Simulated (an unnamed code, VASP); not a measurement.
# Yb3LuTi in VASP and in the unnamed code

File INCAR:

```
ALGO = Normal
EDIFF = 1E-7
ENCUT = 520
GGA = PE
ISIF = 2
ISMEAR = 0
LASPH = True
LCHARG = True
LELF = True
LREAL = False
LVHAR = True
LWAVE = False
NBANDS = 62
NELM = 100
PREC = Accurate
SIGMA = 0.1
```

KPOINTS

```
k-points
0
Gamma
  4 4 4
```

POSCAR

```
Yb3LuTi
1.0
    4.8130428300      0.0000000000      0.0000000000
    0.0000000000      4.8130428300      0.0000000000
    0.0000000000      0.0000000000      4.8130428300
Yb Lu Ti
3 1 1
Direct
    0.5000000000      0.0000000000      0.0000000000
    0.0000000000      0.5000000000      0.0000000000
    0.0000000000      0.0000000000      0.5000000000
    0.5000000000      0.5000000000      0.5000000000
    0.0000000000      0.0000000000      0.0000000000
```

Input for the unnamed code:

```yaml
crystal:
  lattice:
    - [4.81304283, 0.0, 0.0]
    - [0.0, 4.81304283, 0.0]
    - [0.0, 0.0, 4.81304283]
  atoms:
    - { symbol: Yb, position: [0.5, 0.0, 0.0] }
    - { symbol: Yb, position: [0.0, 0.5, 0.0] }
    - { symbol: Yb, position: [0.0, 0.0, 0.5] }
    - { symbol: Lu, position: [0.5, 0.5, 0.5] }
    - { symbol: Ti, position: [0.0, 0.0, 0.0] }
basis:
  ecutwfc: 420
kpoints:
  mp_grid: { grid: [4, 4, 4] }
hamiltonian:
  xc: pbe
scf:
  occupations: { method: gaussian, width: 0.1 }
  lower_state_search: "off"
output:
  forces: true
  stress: true
  eigenvalues: true
```

Alike in both runs: task single point; functional PBE; k mesh 4 × 4 × 4; occupations gaussian, width 0.1 eV; no spin polarisation.

|  | VASP | unnamed code |
| --- | --- | --- |
| version | VASP 6.6.1 | unnamed code |
| potentials or method | VASP PAW PBE potentials, release 64 (Yb, Lu, Ti_sv) | scalar-relativistic, plane waves, PAW |
| plane-wave cutoff (eV) | 520 | 420 |
| valence electrons in the cell | 109 | 109 |

The unnamed code gave:

```
gap on the k mesh at the Fermi level (eV) : none
pressure (GPa)                            : 17.4
```

Problem. Which values does VASP return?

Solution. gap on the k mesh at the Fermi level (eV): none; pressure (GPa): 17.9.

A gap of «none» marks a metal or a gap that the smearing closes. With one functional, cell and mesh, what is left measures potentials, basis and numerics.

Spin-orbit coupling is off throughout.

How long it took:

|  | VASP | unnamed code |
| --- | --- | --- |
| wall time | not given | 3.2 s |
| run on | 1 core | 1 thread |
| processor | virtual AMD Turin | Intel Xeon 6975P-C (Granite Rapids) |
| launch command | `mpirun -np 1 vasp_std > vasp.out` | `dft run input.yaml --threads 1 --pin off --max-ram 2560MiB --backend cpu --events-out ev --progress --plain --runs-dir out` |

Each run was timed once on a host shared with other jobs, which can slow it. A run may also have computed things that aren't shown. The unnamed code was a development build. These times show the scale of the cost.
